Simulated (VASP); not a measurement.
Set up this calculation in VASP 6.6.1, as the native input.

```yaml
Task: single point
Functional: LDA
Potentials_or_basis: VASP PAW LDA potentials, release 64 (Si)
Cutoff: 400 eV
k_mesh: 2 × 2 × 2
Occupations: fermi-dirac, width 0.02 eV
Spin: no spin polarisation
Dipole_correction: no
Further_INCAR_settings: ALGO = Normal; EDIFF = 1e-06; NBANDS = 48
```

The structure of Si (a cell with a defect) lies in POSCAR:

```
Si
1.0
    0.0000000000      5.4300000000      5.4300000000
    5.4300000000      0.0000000000      5.4300000000
    5.4300000000      5.4300000000      0.0000000000
Si
17
Direct
    0.6204051565     -0.2773848987     -0.0948434622
   -0.0094475138      0.6219889503     -0.1715469613
    0.1953959484     -0.0811786372      0.2738674033
    0.4101841621      0.5553222836      0.2733149171
   -0.0151749540      0.7512891344      0.2685819521
    0.4982965009      0.2865469613      0.5620349908
   -0.3195764273      1.0124861878      1.0061141805
   -0.6635819521      0.5804511971      1.6651657459
    0.1387016575     -0.1712062615     -0.1131399632
    0.8004051565      0.1300736648     -0.6798895028
    0.5772744015     -0.2909760589      0.6122651934
    1.0302762431      0.2233701657     -0.0812707182
    0.5083977901      0.0773664825      0.3410497238
    0.7072559853      0.4111786372     -0.1730018416
    0.0940147330      0.3570534070      0.5568324125
    0.3330202578      0.4005524862      1.0800552486
    0.3519981584      1.1547974217     -0.0735635359
```

One way to write it, as run:

INCAR

```
PREC     = Accurate       # precision mode
ENCUT    = 400            # plane-wave cutoff, eV
EDIFF    = 1E-6           # SCF threshold, eV
ISMEAR   = -1             # smearing method
SIGMA    = 0.02           # smearing width, eV
LREAL    = False          # projectors in reciprocal space
LASPH    = True           # aspherical terms in the spheres
NELM     = 120            # most SCF steps
ALGO     = Normal         # electronic algorithm
ISIF     = 2              # what is computed and relaxed
LWAVE    = False          # write WAVECAR
LCHARG   = False          # write CHGCAR
NBANDS   = 48             # bands
GGA_COMPAT= False
```

KPOINTS

```
regular mesh
0
Gamma
  2 2 2
```

Potentials or basis: VASP PAW LDA potentials, release 64 (Si).

Command:

```console
$ cat potpaw_LDA.64/Si/POTCAR > POTCAR
$ mpirun -np 1 vasp_std > vasp.out
```

It gave:

```json
{
  "Pressure": "-2.2 GPa",
  "Largest force": "3.679 eV/Å",
  "Band gap on the k mesh": "zero (bands 34 and 35 overlap by 0.06 eV)"
}
```

Caveat: the k points lie up to 0.50 Å⁻¹ apart; the atoms stand as in a frame of molecular dynamics.

Run time: 96 s on 1 thread of Intel(R) Xeon(R) Processor (Emerald Rapids), on a shared host, peak memory 0.27 GiB.
